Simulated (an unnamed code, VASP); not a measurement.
**One calculation of Mn2RuSe4, two programs**

```
Mn Ru Se
1.0
     4.69680    0.00000    0.00000
    -2.34840    4.06754    0.00000
     0.00000    0.00000    7.74726
Mn Ru Se
2 1 4
Direct
  0.33333 0.66667 0.50000
  0.66667 0.33333 0.50000
  0.00000 0.00000 0.00000
  0.33333 0.66667 0.19259
  0.66667 0.33333 0.19259
  0.66667 0.33333 0.80741
  0.33333 0.66667 0.80741
```

Alike in both runs: functional PBE; k mesh 3 × 3 × 2; occupations gaussian, width 0.15 eV; collinear spin.

The unnamed code relaxed the structure, and its values are those at the end. VASP's run is a single point on that final structure, the one shown.

|  | VASP | unnamed code |
| --- | --- | --- |
| version | VASP 6.6.1 | unnamed code |
| potentials or method | VASP PAW PBE potentials, release 64 (Mn_pv, Ru_pv, Se) | scalar-relativistic, plane waves, PAW |
| plane-wave cutoff (eV) | 520 | 420 |
| valence electrons in the cell | 64 | 110 |

```csv
,VASP,unnamed code,unnamed code less VASP
gap on the k mesh at the Fermi level (eV),none,none,-
pressure (GPa),0.0,-0.1,-0.08
rms of the force components (eV/Å),0.002,0.011,+0.0093
net moment per atom (μB),1.11,1.11,+0.001
size of the moment on the site where the two differ most (μB),3.21,3.07,-0.143
```

Site moments also hang on the region over which each program counts them. A gap of «none» marks a metal or a gap that the smearing closes. VASP's potentials hold 64 valence electrons a cell and the unnamed code's 110, so a difference there can come from the potentials and not from the codes.

The k mesh is coarse, so the values compare programs but aren't converged.

Run times:

|  | unnamed code | VASP |
| --- | --- | --- |
| wall time | 194 s | not given |
| run on | 1 thread | 1 core |
| processor | Intel Xeon at 2.5 GHz (Skylake/Cascade Lake) | Intel Xeon 6975P-C (Granite Rapids) |
| launch command | `dft run input.yaml --threads 1 --pin off --max-ram 2560MiB --backend cpu --events-out ev --progress --plain --runs-dir out` | `mpirun -np 1 vasp_std > vasp.out` |

Each run was timed once on a host shared with other jobs, which can slow it. The unnamed code's time covers its whole relaxation, of 7 steps. The unnamed code was a development build. These times show the scale of the cost.
